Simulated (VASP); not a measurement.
# Mg3Si2O9 (P31m) in VASP: further runs

The runs below take Mg3Si2O9 through electric field gradients, with PBE.

Program: VASP 6.6.1. These are calculated values, not measurements. Logs are shortened: lines on timing, memory, paths and dates and some standing lists are left out, and cuts for length are marked.

### 1 The cell of the first run

The structure is trigonal, space group P31m (No. 157). Conventional cell: a = 5.333 Å, b = 5.333 Å, c = 7.324 Å, α = 90.00°, β = 90.00°, γ = 120.00°. Mg (site symmetry m) has 6 O at 2.02 to 2.15 Å within 2.7 Å. Si (site symmetry 3) has 4 O at 1.57 to 1.66 Å within 2.1 Å. O (site symmetry 3) has 1 Si at 1.57 Å and 3 Mg at 2.15 Å within 2.2 Å. Within 2.2 Å of O (site symmetry m) lie 2 Si at 1.66 Å. O (site symmetry m) has 3 Mg at 2.02 to 2.05 Å and 3 O at 2.78 to 2.82 Å within 2.9 Å. Within 2.8 Å of O (site symmetry 3m) lie 3 Mg at 2.10 Å and 3 O at 2.78 Å.

### 2 Electric field gradients, PBE

File INCAR:

```
SYSTEM = Mg3Si2O9
PREC = Accurate
ENCUT = 520
EDIFF = 1E-8
ISMEAR = -1
SIGMA = 0.05
LREAL = .FALSE.
LASPH = .TRUE.
NELM = 120
ALGO = Normal
ISIF = 2
LWAVE = .FALSE.
LCHARG = .FALSE.
GGA = PE
LEFG = .TRUE.
NBANDS = 59
GGA_COMPAT = .FALSE.
```

File KPOINTS:

```
regular mesh
0
G
  7 7 4
  0 0 0
```

File POSCAR:

```
Mg3Si2O9
1.0
    5.3329984938      0.0000000000      0.0000000000
   -2.6664992469      4.6185121740      0.0000000000
    0.0000000000      0.0000000000      7.3240000000
Mg Si O
3 2 9
Direct
    0.3327050000      0.0000000000      0.4560000000
    0.0000000000      0.3327050000      0.4560000000
    0.6672950000      0.6672950000      0.4560000000
    0.3333333333      0.6666666667      0.0770000000
    0.6666666667      0.3333333333      0.0770000000
    0.3333333333      0.6666666667      0.2918000000
    0.6666666667      0.3333333333      0.2918000000
    0.5010050000      0.0000000000      0.9930000000
    0.0000000000      0.5010050000      0.9930000000
    0.4989950000      0.4989950000      0.9930000000
    0.6620050000      0.0000000000      0.5920000000
    0.0000000000      0.6620050000      0.5920000000
    0.3379950000      0.3379950000      0.5920000000
    0.0000000000      0.0000000000      0.3030000000
```

Potentials or basis: VASP PAW PBE potentials, release 64 (Mg_sv, Si, O).

Started as:

```
> cat potpaw_PBE.64/Mg_sv/POTCAR potpaw_PBE.64/Si/POTCAR potpaw_PBE.64/O/POTCAR > POTCAR
> mpirun -np 1 vasp_std > vasp.out
```

OUTCAR:

```text
SYSTEM = Mg3Si2O9
   PREC = Accurate
   ENCUT = 520
   EDIFF = 1E-8
   ISMEAR = -1
   LREAL = .FALSE.
   LASPH = .TRUE.
   NELM = 120
   ISIF = 2
   GGA = PE

 ion  position               nearest neighbor table
   1  0.333  0.000  0.456-  11 2.02  13 2.05  12 2.05  14 2.10
   2  0.000  0.333  0.456-  12 2.02  13 2.05  11 2.05  14 2.10
   3  0.667  0.667  0.456-  13 2.02  12 2.05  11 2.05  14 2.10
   4  0.333  0.667  0.077-   6 1.57   9 1.66   8 1.66  10 1.66   5 3.08   5 3.08   5 3.08
   5  0.667  0.333  0.077-   7 1.57   9 1.66   8 1.66  10 1.66   4 3.08   4 3.08   4 3.08
   6  0.333  0.667  0.292-   4 1.57
   7  0.667  0.333  0.292-   5 1.57
   8  0.501  0.000  0.993-   5 1.66   4 1.66
   9  0.000  0.501  0.993-   4 1.66   5 1.66
  10  0.499  0.499  0.993-   5 1.66   4 1.66
  11  0.662  0.000  0.592-   1 2.02   2 2.05   3 2.05
  12  0.000  0.662  0.592-   2 2.02   3 2.05   1 2.05
  13  0.338  0.338  0.592-   3 2.02   2 2.05   1 2.05
  14  0.000  0.000  0.303-   1 2.10   2 2.10   3 2.10

  LATTYP: Found a hexagonal cell.
 ALAT       =     5.3329984938
 C/A-ratio  =     1.3733362214

  Lattice vectors:

 A1 = (   5.3329984938,   0.0000000000,   0.0000000000)
 A2 = (  -2.6664992469,   4.6185121740,   0.0000000000)
 A3 = (   0.0000000000,   0.0000000000,   7.3240000000)

Analysis of symmetry for initial positions (statically):
=====================================================================
 Subroutine PRICEL returns:
 Original cell was already a primitive cell.

 Routine SETGRP: Setting up the symmetry group for a
 hexagonal supercell.

 Subroutine GETGRP returns: Found  6 space group operations
 (whereof  6 operations were pure point group operations)
 out of a pool of 24 trial point group operations.

The static configuration has the point symmetry C_3v.

Analysis of symmetry for dynamics (positions and initial velocities):
=====================================================================
 Subroutine PRICEL returns:
 Original cell was already a primitive cell.

 Routine SETGRP: Setting up the symmetry group for a
 hexagonal supercell.

 Subroutine GETGRP returns: Found  6 space group operations
 (whereof  6 operations were pure point group operations)
 out of a pool of 24 trial point group operations.

The dynamic configuration has the point symmetry C_3v.

 Subroutine INISYM returns: Found  6 space group operations
 (whereof  6 operations are pure point group operations),
 and found     1 'primitive' translations

----------------------------------------------------------------------------------------

                                     Primitive cell

  volume of cell :     180.3939

  direct lattice vectors                    reciprocal lattice vectors
     5.332998494  0.000000000  0.000000000     0.187511772  0.108259972  0.000000000
    -2.666499247  4.618512174  0.000000000     0.000000000  0.216519945  0.000000000
     0.000000000  0.000000000  7.324000000     0.000000000  0.000000000  0.136537411

  length of vectors
     5.332998494  5.332998494  7.324000000     0.216519945  0.216519945  0.136537411

  position of ions in fractional coordinates (direct lattice)
     0.332705000  0.000000000  0.456000000
     0.000000000  0.332705000  0.456000000
     0.667295000  0.667295000  0.456000000
     0.333333333  0.666666667  0.077000000
     0.666666667  0.333333333  0.077000000
     0.333333333  0.666666667  0.291800000
     0.666666667  0.333333333  0.291800000
     0.501005000  0.000000000  0.993000000
     0.000000000  0.501005000  0.993000000
     0.498995000  0.498995000  0.993000000
     0.662005000  0.000000000  0.592000000
     0.000000000  0.662005000  0.592000000
     0.337995000  0.337995000  0.592000000
     0.000000000  0.000000000  0.303000000

  ion indices of the primitive-cell ions
   primitive index   ion index
[... 115 lines left out ...]
   LEPSILON=     F    determine dielectric tensor
   LRPA    =     F    only Hartree local field effects (RPA)
 non-spin polarized calculation
  energy-cutoff  :      520.00
  volume of cell :      180.39
 maximum number of plane-waves:      4876
   NGX = 19   NGY = 19   NGZ = 27

 number of electron      92.0000017 magnetization

 Free energy of the ion-electron system (eV)
  ---------------------------------------------------
  ext. energy  EPLUGINS =         0.00000000
  ---------------------------------------------------
  free energy    TOTEN  =       -86.19993292 eV

  energy without entropy =      -86.00845291  energy(sigma->0) =      -86.10419291

 E-fermi :  -0.1902     XC(G=0):  -9.2038

 val. band max:       -0.1910628703   @ k =   0.1429  -0.0000   0.0000
 cond. band min:      -0.1775493570   @ k =   0.0000   0.0000   0.2500
 fundamental gap:      0.0135135133
 Fermi energy:        -0.1901626342

 k-point     1 :       0.0000    0.0000    0.0000
  band No.  band energies     occupation
      1     -71.9699      2.00000
      2     -71.9629      2.00000
      3     -71.9629      2.00000
      4     -38.7630      2.00000
      5     -38.7630      2.00000
      6     -38.7627      2.00000
[... 1453 lines left out ...]
     57      11.2472      0.00000
     58      11.6010      0.00000

 [... further k-points ...]

 [bands above 58 left out]

------------------------ aborting loop because EDIFF is reached ----------------------------------------

  FORCE on cell =-STRESS in cart. coord.  units (eV):
  Direction    XX          YY          ZZ          XY          YZ          ZX
  --------------------------------------------------------------------------------------
  -------------------------------------------------------------------------------------
  Total       -0.5199585     -0.5199585      2.3585229      0.0000000      0.0000000      0.0000000
  in kB       -4.6180370     -4.6180370     20.9473359      0.0000000      0.0000000      0.0000000
  external PRESSURE =       3.9037540 kB  Pullay stress =       0.0000000 kB

 VOLUME and BASIS-vectors are now :
 -----------------------------------------------------------------------------
  energy-cutoff  :      520.00
  volume of cell :      180.39
      direct lattice vectors                 reciprocal lattice vectors
     5.332998494  0.000000000  0.000000000     0.187511772  0.108259972  0.000000000
    -2.666499247  4.618512174  0.000000000     0.000000000  0.216519945  0.000000000
     0.000000000  0.000000000  7.324000000     0.000000000  0.000000000  0.136537411

 POSITION                                       TOTAL-FORCE (eV/Angst)
 -----------------------------------------------------------------------------------
      1.77432      0.00000      3.33974         0.100853      0.000000      0.091976
     -0.88716      1.53660      3.33974        -0.050426      0.087341      0.091976
      1.77934      3.08191      3.33974        -0.050426     -0.087341      0.091976
     -0.00000      3.07901      0.56395        -0.000000      0.000000     -3.095989
      2.66650      1.53950      0.56395         0.000000     -0.000000     -3.095989
     -0.00000      3.07901      2.13714         0.000000     -0.000000      2.227508
      2.66650      1.53950      2.13714        -0.000000     -0.000000      2.227508
      2.67186      0.00000      7.27273         0.004811      0.000000      0.518409
     -1.33593      2.31390      7.27273        -0.002406      0.004167      0.518409
      1.33057      2.30461      7.27273        -0.002406     -0.004167      0.518409
      3.53047      0.00000      4.33581         0.286290      0.000000     -0.449951
     -1.76524      3.05748      4.33581        -0.143145      0.247935     -0.449951
      0.90126      1.56103      4.33581        -0.143145     -0.247935     -0.449951
      0.00000      0.00000      2.21917         0.000000      0.000000      1.255660
 -----------------------------------------------------------------------------------
    total drift:                                0.000001      0.000001      0.015220

  FREE ENERGIE OF THE ION-ELECTRON SYSTEM (eV)
  ---------------------------------------------------
  free  energy   TOTEN  =       -86.1999329171 eV

  energy  without entropy=      -86.0084529116  energy(sigma->0) =      -86.10419291

 Electric field gradients (V/A^2)
---------------------------------------------------------------------
 ion       V_xx      V_yy      V_zz      V_xy      V_xz      V_yz
---------------------------------------------------------------------
   1      -7.775    -0.042     7.818    -0.008    -5.309     0.000
   2      -1.969    -5.849     7.818     3.344     2.655    -4.598
   3      -1.969    -5.850     7.819    -3.362     2.654     4.597
   4      11.201    11.201   -22.401     0.000     0.000     0.000
   5      11.200    11.201   -22.401     0.000     0.000     0.000
   6     -15.453   -15.455    30.908    -0.002    -0.000    -0.000
   7     -15.453   -15.455    30.908    -0.001    -0.000    -0.000
   8     -49.615    80.073   -30.458    -0.002    -4.563    -0.000
   9      47.653   -17.195   -30.458    56.155     2.281    -3.952
  10      47.653   -17.194   -30.459   -56.159     2.281     3.951
  11     -14.174   -36.516    50.690    -0.002   -64.783     0.000
  12     -30.929   -19.762    50.690    -9.676    32.391   -56.103
  13     -30.929   -19.762    50.690     9.671    32.391    56.103
  14     -61.610   -61.613   123.224    -0.003    -0.000    -0.000
---------------------------------------------------------------------

 Electric field gradients after diagonalization (V/A^2)
 (convention: |V_zz| > |V_xx| > |V_yy|)
----------------------------------------------------------------------
 ion       V_xx      V_yy      V_zz     asymmetry (V_yy - V_xx)/ V_zz
----------------------------------------------------------------------
   1      -9.411    -0.042     9.454       0.991
   2      -9.411    -0.042     9.454       0.991
   3      -9.425    -0.028     9.453       0.994
   4      11.201    11.200   -22.401       0.000
   5      11.201    11.200   -22.401       0.000
   6     -15.456   -15.452    30.908       0.000
   7     -15.456   -15.452    30.908       0.000
   8     -50.646   -29.427    80.073       0.265
   9     -50.646   -29.427    80.073       0.265
  10     -50.648   -29.428    80.076       0.265
  11     -54.189   -36.516    90.706       0.195
  12     -54.189   -36.516    90.706       0.195
  13     -54.192   -36.512    90.704       0.195
  14     -61.615   -61.609   123.224       0.000
----------------------------------------------------------------------

           NMR quadrupolar parameters

 Cq : quadrupolar parameter    Cq=e*Q*V_zz/h
 eta: asymmetry parameters     (V_yy - V_xx)/ V_zz
 Q  : nuclear electric quadrupole moment in mb (millibarn)
----------------------------------------------------------------------
 ion       Cq(MHz)       eta       Q (mb)
----------------------------------------------------------------------
   1       0.023       0.991       1.000
   2       0.023       0.991       1.000
   3       0.023       0.994       1.000
   4      -0.054       0.000       1.000
   5      -0.054       0.000       1.000
   6       0.075       0.000       1.000
   7       0.075       0.000       1.000
   8       0.194       0.265       1.000
   9       0.194       0.265       1.000
  10       0.194       0.265       1.000
  11       0.219       0.195       1.000
  12       0.219       0.195       1.000
  13       0.219       0.195       1.000
  14       0.298       0.000       1.000
----------------------------------------------------------------------
```

Run time: 3.7 min. Hardware: 1 thread of Intel Xeon 6975P-C (Granite Rapids), shared host; peak memory 0.41 GiB.

What came out:

```
Free energy                             : -86.1999 eV
Largest force                           : 3.096 eV/Å
Band gap on the k mesh                  : zero (bands 46 and 47 overlap by 0.20 eV)
Largest electric field gradient by atom : Mg +9.5; Si -22.4; O +30.9, +80.1, +90.7, +123.2 (each value once) V/Å²
```

Forces in eV/Å, atoms in the order of the input:
```
Mg   0.101  0.000  0.092
Mg  -0.050  0.087  0.092
Mg  -0.050 -0.087  0.092
Si   0.000  0.000 -3.096
Si   0.000  0.000 -3.096
O    0.000  0.000  2.228
O    0.000  0.000  2.228
O    0.005  0.000  0.518
O   -0.002  0.004  0.518
O   -0.002 -0.004  0.518
O    0.286  0.000 -0.450
O   -0.143  0.248 -0.450
O   -0.143 -0.248 -0.450
O    0.000  0.000  1.256
```

Electric field gradients, principal values (V/Å²):
| atom | least | middle | greatest (by size) |
| --- | --- | --- | --- |
| 1 Mg | -0.042 | -9.411 | 9.454 |
| 2 Mg | -0.042 | -9.411 | 9.454 |
| 3 Mg | -0.028 | -9.425 | 9.453 |
| 4 Si | 11.200 | 11.201 | -22.401 |
| 5 Si | 11.200 | 11.201 | -22.401 |
| 6 O | -15.452 | -15.456 | 30.908 |
| 7 O | -15.452 | -15.456 | 30.908 |
| 8 O | -29.427 | -50.646 | 80.073 |
| 9 O | -29.427 | -50.646 | 80.073 |
| 10 O | -29.428 | -50.648 | 80.076 |
| 11 O | -36.516 | -54.189 | 90.706 |
| 12 O | -36.516 | -54.189 | 90.706 |
| 13 O | -36.512 | -54.192 | 90.704 |
| 14 O | -61.609 | -61.615 | 123.224 |

Caveat: the cutoff is under 1.25 times the usual one of these potentials, so pressure, stress and relaxed cells hold a basis-set (Pulay) error; without QUAD_EFG the Cq values of the log hold for a quadrupole moment of 1 mb, not for the nuclei; forces of over 1 eV/Å act on the atoms, so gaps and moduli don't describe the material at rest.

(Continued in part 2 of 2.)
